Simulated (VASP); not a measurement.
Crystal: Au.

```
CELL_PARAMETERS angstrom
0.00000 2.03500 2.03500
2.03500 0.00000 2.03500
2.03500 2.03500 0.00000
ATOMIC_POSITIONS crystal
Au 0.00000 0.00000 0.00000
```

| Item | Value |
| --- | --- |
| Program | VASP 6.6.1 |
| Task | relaxation of volume and atoms at fixed shape |
| Functional | r2SCAN |
| Potentials or basis | VASP PAW PBE potentials, release 64 (Au) |
| Cutoff | 550 eV |
| k mesh | 10 × 10 × 10 |
| Occupations | methfessel-paxton, width 0.1 eV |
| Spin | no spin polarisation |

At the start: pressure 8.0 GPa; volume 16.85 Å³/atom.

**Question.** How do energy, volume and symmetry change on relaxing?

**Answer.** Over 3 steps the energy falls by 18.4 meV/atom and the volume is 17.65 Å³/atom (+4.7 %); space group Fm-3m (No. 225, to 0.1 Å) before and after.

The path:
```
step  energy change (eV)  largest force (eV/Å)  pressure (GPa)  volume (Å³)
   1              0.0000                0.0000            7.97        16.85
   2              0.0239                0.0000           -9.19        18.98
   3             -0.0184                0.0000           -0.14        17.65
```

Final structure:
```yaml
crystal:
  lattice:
    - [0.00000, 2.06644, 2.06644]
    - [2.06644, 0.00000, 2.06644]
    - [2.06644, 2.06644, 0.00000]
  atoms:
    - { symbol: Au, position: [0.00000, 0.00000, 0.00000] }
```

Caveat: the PAW data sets were made with another functional, which shifts forces and pressure a little.

Timing: the r2SCAN cell relaxation behind this took 81 s (wall time) on one MPI rank of Intel Xeon 8481C. The command was `mpirun -np 1 vasp_std > vasp.out`. The host was shared, so the time is rough.
